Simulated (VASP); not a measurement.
Runs of VASP 6.6.1 on Ba. The structure is that of space group P6_3/mmc (No. 194), or close to it. The cells are those of the table. This isn't the form of Ba at room conditions, which is bcc.

| task | cell | cutoff (eV) | gap on the mesh (eV) | pressure (GPa) |
| --- | --- | --- | --- | --- |
| relaxation of shape and atoms at fixed volume | relaxed from a = 3.435, b = 3.435, c = 5.622 Å, angles 90.0, 90.0, 120.0°, 2 atoms | 600 | none | 20.3 |
| single point | a = 4.360, b = 4.360, c = 7.135 Å, angles 90.0, 90.0, 120.0°, 2 atoms | 520 | none | 0.8 |
| single point | a = 4.483, b = 4.483, c = 7.336 Å, angles 90.0, 90.0, 120.0°, 2 atoms | 520 | none | (a) |
| relaxation of shape and atoms at fixed volume | relaxed from a = 3.605, b = 3.605, c = 5.899 Å, angles 90.0, 90.0, 120.0°, 2 atoms | 600 | none | 12.7 |

Alike in all rows: level PBE; potentials or basis VASP PAW PBE potentials, release 64 (Ba_sv); no spin polarisation; k mesh 10 × 10 × 6; smearing fermi-dirac 0.1 eV.

Fill in the values left out.

(a) 0.0.

Caveats: spin-orbit coupling is left out, which moves the levels of the heavy elements.

A k mesh can miss the band edges, and the runs leave out spin-orbit coupling on Ba.

A gap of «none» marks levels without a gap at the run's occupations.

Wall time of the runs with 2 atoms in the input: PBE single point (2 runs), 38 to 44 s each; PBE cell relaxation (2 runs), 52 to 66 s each. They ran on one MPI rank of Intel Xeon 6975P-C (Granite Rapids). Launch command: `mpirun -np 1 vasp_std > vasp.out`. Each time covers all that its run computed. The hosts were shared with other jobs.
